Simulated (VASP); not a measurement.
# Zr2HC (P3m1) in VASP: single point with LDA

Aim: the single point of Zr2HC with LDA.

Everything below comes from runs of VASP 6.6.1. Logs are shortened: lines on timing, memory, paths and dates and some standing lists are left out, and cuts for length are marked.

### Step 1. The cell of the first run

It takes space group P3m1 (No. 156, trigonal). The conventional cell has a = 3.342 Å, b = 3.342 Å, c = 5.465 Å, α = 90.00°, β = 90.00°, γ = 120.00°. Within 2.7 Å of Zr (site symmetry 3m) lie 1 H at 2.07 Å and 3 C at 2.30 Å. Zr (site symmetry 3m) has 3 H at 2.10 Å and 3 C at 2.33 Å within 2.8 Å. Within 2.7 Å of H (site symmetry 3m) lie 4 Zr at 2.07 to 2.10 Å. C (site symmetry 3m) has 6 Zr at 2.30 to 2.33 Å and 3 H at 2.88 Å within 3.0 Å.

### Step 2. Single point, LDA

The input, INCAR:

```
PREC = Accurate
ENCUT = 600
EDIFF = 1E-6
ISMEAR = -1
SIGMA = 0.02
LREAL = False
LASPH = True
NELM = 120
ALGO = Normal
ISIF = 2
LWAVE = False
LCHARG = False
NBANDS = 22
GGA_COMPAT = False
```

The input, KPOINTS:

```
Automatic mesh
0
Gamma
  8 8 4
```

The input, POSCAR:

```
Zr2HC
1.0
    3.3419110000      0.0000000000      0.0000000000
   -1.6709560000      2.8941800000      0.0000000000
    0.0000000000      0.0000000000      5.4651050000
Zr H C
2 1 1
Direct
    0.0000000000      0.0000000000      0.7657670000
    0.3333333333      0.6666666667      0.2347300000
    0.0000000000      0.0000000000      0.3876800000
    0.6666666667      0.3333333333      0.9958210000
```

Potentials or basis: VASP PAW LDA potentials, release 64 (Zr_sv, H, C).

Started as:

```bash
> cat potpaw_LDA.64/Zr_sv/POTCAR potpaw_LDA.64/H/POTCAR potpaw_LDA.64/C/POTCAR > POTCAR
> mpirun -np 1 vasp_std > vasp.out
```

OUTCAR:

```text
PREC = Accurate
   ENCUT = 600
   EDIFF = 1E-6
   ISMEAR = -1
   LREAL = False
   LASPH = True
   NELM = 120
   ISIF = 2

 ion  position               nearest neighbor table
   1  0.000  0.000  0.766-   3 2.07   4 2.30   4 2.30   4 2.30   2 3.21   2 3.21   2 3.21   2 3.49
                             2 3.49   2 3.49
   2  0.333  0.667  0.235-   3 2.10   3 2.10   3 2.10   4 2.33   4 2.33   4 2.33   1 3.21   1 3.21
                             1 3.21   1 3.49   1 3.49   1 3.49
   3  0.000  0.000  0.388-   1 2.07   2 2.10   2 2.10   2 2.10
   4  0.667  0.333  0.996-   1 2.30   1 2.30   1 2.30   2 2.33   2 2.33   2 2.33

  LATTYP: Found a hexagonal cell.
 ALAT       =     3.3419110000
 C/A-ratio  =     1.6353233225

  Lattice vectors:

 A1 = (   3.3419110000,   0.0000000000,   0.0000000000)
 A2 = (  -1.6709560000,   2.8941800000,   0.0000000000)
 A3 = (   0.0000000000,   0.0000000000,   5.4651050000)

Analysis of symmetry for initial positions (statically):
=====================================================================
 Subroutine PRICEL returns:
 Original cell was already a primitive cell.

 Routine SETGRP: Setting up the symmetry group for a
 hexagonal supercell.

 Subroutine GETGRP returns: Found  6 space group operations
 (whereof  6 operations were pure point group operations)
 out of a pool of 24 trial point group operations.

The static configuration has the point symmetry C_3v.

Analysis of symmetry for dynamics (positions and initial velocities):
=====================================================================
 Subroutine PRICEL returns:
 Original cell was already a primitive cell.

 Routine SETGRP: Setting up the symmetry group for a
 hexagonal supercell.

 Subroutine GETGRP returns: Found  6 space group operations
 (whereof  6 operations were pure point group operations)
 out of a pool of 24 trial point group operations.

The dynamic configuration has the point symmetry C_3v.

 Subroutine INISYM returns: Found  6 space group operations
 (whereof  6 operations are pure point group operations),
 and found     1 'primitive' translations

----------------------------------------------------------------------------------------

                                     Primitive cell

  volume of cell :      52.8590

  direct lattice vectors                    reciprocal lattice vectors
     3.341911000  0.000000000  0.000000000     0.299229991  0.172760557  0.000000000
    -1.670956000  2.894180000  0.000000000     0.000000000  0.345521011  0.000000000
     0.000000000  0.000000000  5.465105000     0.000000000  0.000000000  0.182979101

  length of vectors
     3.341911000  3.341911403  5.465105000     0.345521053  0.345521011  0.182979101

  position of ions in fractional coordinates (direct lattice)
     0.000000000  0.000000000  0.765767000
     0.333333333  0.666666667  0.234730000
     0.000000000  0.000000000  0.387680000
     0.666666667  0.333333333  0.995821000

  ion indices of the primitive-cell ions
   primitive index   ion index
                 1           1
                 2           2
                 3           3
                 4           4

----------------------------------------------------------------------------------------

 KPOINTS: Automatic mesh

Automatic generation of k-mesh.
 Grid dimensions read from file:
 generate k-points for:    8    8    4

 Generating k-lattice:

  Cartesian coordinates                     Fractional coordinates (reciprocal lattice)
     0.037403749  0.021595070  0.000000000     0.125000000  0.000000000  0.000000000
     0.000000000  0.043190126  0.000000000     0.000000000  0.125000000  0.000000000
     0.000000000  0.000000000  0.045744775     0.000000000  0.000000000  0.250000000

  Length of vectors
     0.043190132  0.043190126  0.045744775

  Shift w.r.t. Gamma in fractional coordinates (k-lattice)
     0.000000000  0.000000000  0.000000000

 Subroutine IBZKPT returns following result:
 ===========================================

 Found     35 irreducible k-points:

 Following reciprocal coordinates:
            Coordinates               Weight
  0.000000  0.000000  0.000000      1.000000
  0.125000  0.000000  0.000000      6.000000
  0.250000  0.000000  0.000000      6.000000
  0.375000  0.000000  0.000000      6.000000
  0.500000  0.000000  0.000000      3.000000
  0.125000  0.125000  0.000000      6.000000
[... 16 lines left out ...]
 -0.125000  0.500000  0.250000     12.000000
  0.250000  0.250000  0.250000     12.000000
 [... further k-points ...]
   k-points           NKPTS =     35   k-points in BZ     NKDIM =     35   number of bands    NBANDS=     22
   number of dos      NEDOS =    301   number of ions     NIONS =      4
   total plane-waves  NPLWV =  37632
   dimension x,y,z NGX =    28 NGY =   28 NGZ =   48
   dimension x,y,z NGXF=    56 NGYF=   56 NGZF=   96
   ions per type =               2   1   1
   NGX,Y,Z   is equivalent  to a cutoff of  13.93, 13.93, 14.60 a.u.
   NGXF,Y,Z  is equivalent  to a cutoff of  27.86, 27.86, 29.20 a.u.
 SYSTEM =  unknown system
   PREC   = accura    normal or accurate (medium, high low for compatibility)
   ISTART =      0    job   : 0-new  1-cont  2-samecut
   ICHARG =      2    charge: 1-file 2-atom 10-const
   ISPIN  =      1    spin polarized calculation?
   LNONCOLLINEAR =      F non collinear calculations
   LSORBIT =      F    spin-orbit coupling
   LASPH  =      T    aspherical Exc in radial PAW
   ENCUT  =  600.0 eV  44.10 Ry    6.64 a.u.   6.67  6.67 10.92*2*pi/ulx,y,z
   NELM   =    120;   NELMIN=  2; NELMDL= -5     # of ELM steps
   EDIFF  = 0.1E-05   stopping-criterion for ELM
   LREAL  =      F    real-space projection
   EDIFFG = 0.1E-04   stopping-criterion for IOM
   NSW    =      0    number of steps for IOM
   IBRION =     -1    ionic relax: 0-MD 1-quasi-New 2-CG
   NFREE  =      0    steps in history (QN), initial steepest desc. (CG)
   ISIF   =      2    stress and relaxation
   ISYM   =      2    0-nonsym 1-usesym 2-fastsym
   POTIM  = 0.5000    time-step for ionic-motion
   TEBEG  =    0.0;   TEEND  =   0.0 temperature during run
   PSTRESS=    0.0 pullay stress
   NELECT =      29.0000    total number of electrons
   NUPDOWN=      -1.0000    fix difference up-down
   EMIN   =  10.00;   EMAX   =-10.00  energy-range for DOS
   EFERMI =   0.00;   METHOD = LEGACY
   ISMEAR =    -1;   SIGMA  =   0.02  broadening in eV -4-tet -1-fermi 0-gaus
   EFERMI_NEDOS =   21; number of points for ismear=-14 and -15
   IALGO  =     38    algorithm
   IMIX   =      4    mixing-type and parameters
     AMIX     =   0.40;   BMIX     =  1.00
     AMIX_MAG =   1.60;   BMIX_MAG =  1.00
  volume/ion in A,a.u.               =      13.21        89.18
  Fermi-wavevector in a.u.,A,eV,Ry     =   1.340195  2.532601 24.437716  1.796121
  Thomas-Fermi vector in A             =   2.468527
   LORBIT       =      0    0 simple, 1 ext, 2 COOP (PROOUT), +10 PAW based schemes
   GGA     = CA    functional components
   LHFCALC =     F    Hartree Fock is set to
   AEXX    =    0.0000 exact exchange contribution
   IVDW    =     0    specifies the selected vdW correction
   LEPSILON=     F    determine dielectric tensor
   LRPA    =     F    only Hartree local field effects (RPA)
 non-spin polarized calculation
  energy-cutoff  :      600.00
  volume of cell :       52.86
 maximum number of plane-waves:      1786
 NGX is ok and might be reduce to    28
   NGX = 13   NGY = 13   NGZ = 21

 number of electron      29.0000000 magnetization

 Free energy of the ion-electron system (eV)
  ---------------------------------------------------
  ext. energy  EPLUGINS =         0.00000000
  ---------------------------------------------------
  free energy    TOTEN  =       -35.32418880 eV

  energy without entropy =      -35.32038855  energy(sigma->0) =      -35.32228868

 E-fermi :   8.4515     XC(G=0): -11.6889

 val. band max:        8.4312283585   @ k =   0.2500   0.2500   0.5000
 cond. band min:       8.4764871530   @ k =  -0.1250   0.3750   0.2500
 fundamental gap:      0.0452587945
 Fermi energy:         8.4514875726

 k-point     1 :       0.0000    0.0000    0.0000
  band No.  band energies     occupation
      1     -39.6525      2.00000
      2     -39.5329      2.00000
      3     -18.3001      2.00000
      4     -17.6063      2.00000
      5     -17.6063      2.00000
      6     -17.4847      2.00000
[... 14 lines left out ...]
     21      11.6796      0.00000
     22      14.8354      0.00000

 k-point     2 :       0.1250    0.0000    0.0000
  band No.  band energies     occupation
      1     -39.6400      2.00000
      2     -39.5269      2.00000
      3     -18.2619      2.00000
      4     -17.7035      2.00000
      5     -17.6348      2.00000
      6     -17.5609      2.00000
[... 14 lines left out ...]
     21      12.8034      0.00000
     22      15.2068      0.00000

 k-point     3 :       0.2500    0.0000    0.0000
  band No.  band energies     occupation
      1     -39.6089      2.00000
      2     -39.5133      2.00000
      3     -18.1668      2.00000
      4     -17.9277      2.00000
      5     -17.7520      2.00000
      6     -17.6996      2.00000
[... 14 lines left out ...]
     21      14.3381      0.00000
     22      14.7144      0.00000

 k-point     4 :       0.3750    0.0000    0.0000
  band No.  band energies     occupation
      1     -39.5755      2.00000
      2     -39.5018      2.00000
      3     -18.1756      2.00000
      4     -18.0509      2.00000
      5     -17.8971      2.00000
      6     -17.7607      2.00000
[... 14 lines left out ...]
     21      13.9979      0.00000
     22      14.6794      0.00000

 k-point     5 :       0.5000    0.0000    0.0000
  band No.  band energies     occupation
      1     -39.5604      2.00000
      2     -39.4981      2.00000
      3     -18.2569      2.00000
      4     -18.0729      2.00000
      5     -17.8841      2.00000
      6     -17.7852      2.00000
[... 417 lines left out ...]
 k-point    22 :       0.3750    0.1250    0.2500
  band No.  band energies     occupation
      1     -39.5585      2.00000
      2     -39.5000      2.00000
      3     -18.2553      2.00000
      4     -18.0773      2.00000
      5     -17.8676      2.00000
      6     -17.7528      2.00000
[... 14 lines left out ...]
     21      13.7962      0.00000
     22      15.0988      0.00000

 k-point    23 :      -0.1250    0.5000    0.2500
  band No.  band energies     occupation
      1     -39.5585      2.00000
      2     -39.5000      2.00000
      3     -18.2392      2.00000
      4     -18.1036      2.00000
      5     -17.8398      2.00000
      6     -17.7882      2.00000
[... 14 lines left out ...]
     21      14.0180      0.00000
     22      14.7455      0.00000

 k-point    24 :       0.2500    0.2500    0.2500
  band No.  band energies     occupation
      1     -39.5586      2.00000
      2     -39.5000      2.00000
      3     -18.1780      2.00000
      4     -18.0611      2.00000
      5     -17.9116      2.00000
      6     -17.7724      2.00000
[... 14 lines left out ...]
     21      14.1231      0.00000
     22      15.1700      0.00000

 [... further k-points ...]
[... 5 lines left out ...]
  --------------------------------------------------------------------------------------
  -------------------------------------------------------------------------------------
  Total       -2.1342106     -2.1342109     -2.4111097      0.0000004      0.0000000     -0.0000000
  in kB      -64.6887750    -64.6887829    -73.0816982      0.0000112      0.0000000     -0.0000000
  external PRESSURE =     -67.4864187 kB  Pullay stress =       0.0000000 kB

 VOLUME and BASIS-vectors are now :
 -----------------------------------------------------------------------------
  energy-cutoff  :      600.00
  volume of cell :       52.86
      direct lattice vectors                 reciprocal lattice vectors
     3.341911000  0.000000000  0.000000000     0.299229991  0.172760557  0.000000000
    -1.670956000  2.894180000  0.000000000     0.000000000  0.345521011  0.000000000
     0.000000000  0.000000000  5.465105000     0.000000000  0.000000000  0.182979101

 POSITION                                       TOTAL-FORCE (eV/Angst)
 -----------------------------------------------------------------------------------
      0.00000      0.00000      4.18500         0.000000     -0.000000      0.378687
     -0.00000      1.92945      1.28282         0.000000      0.000000     -0.349513
      0.00000      0.00000      2.11871        -0.000000      0.000000      0.045266
      1.67096      0.96473      5.44227         0.000000      0.000000     -0.074441
 -----------------------------------------------------------------------------------
    total drift:                                0.000002      0.000001     -0.000031

  FREE ENERGIE OF THE ION-ELECTRON SYSTEM (eV)
  ---------------------------------------------------
  free  energy   TOTEN  =       -35.3241888006 eV

  energy  without entropy=      -35.3203885546  energy(sigma->0) =      -35.32228868
```

It took 39 s on 1 thread of Intel Xeon (Emerald Rapids), shared host; peak memory 0.19 GiB.

Results:

| Property | Result |
| --- | --- |
| Free energy | -35.3242 eV |
| Pressure | -6.7 GPa |
| Largest force | 0.379 eV/Å |
| Band gap on the k mesh | zero (an odd number of electrons rules out a gap without spin polarisation) |

Forces on the atoms (eV/Å):
```
Zr   0.000  0.000  0.379
Zr   0.000  0.000 -0.350
H    0.000  0.000  0.045
C    0.000  0.000 -0.074
```

Stress tensor (GPa, compression positive):
```
-6.47  0.00  0.00
 0.00 -6.47  0.00
 0.00  0.00 -7.31
```

Levels at points of the mesh, in eV from the Fermi level:
```
           k point  band 10  band 11  band 12  band 13  band 14  band 15  band 16  band 17  band 18  band 19
(0.00, 0.00, 0.00)    -5.88    -3.56    -2.30    -2.30     0.90     1.34     1.34     2.06     2.06     2.50
(0.50, 0.00, 0.00)    -5.57    -3.36    -2.38    -2.37    -1.79    -0.03     3.55     3.68     4.48     4.69
(0.00, 0.00, 0.50)    -6.52    -2.87    -2.43    -2.43    -0.44     0.88     0.88     3.20     3.20     3.68
(0.50, 0.00, 0.50)    -4.91    -4.29    -2.39    -2.13    -1.09    -0.08     2.44     2.45     4.32     4.36
```

Caveat: the cell stands under tension; an odd number of electrons without spin polarisation forces a metal; a magnetic or distorted state may lie lower.

The gap in the log of VASP goes by the Fermi energy; the results here count the filled bands.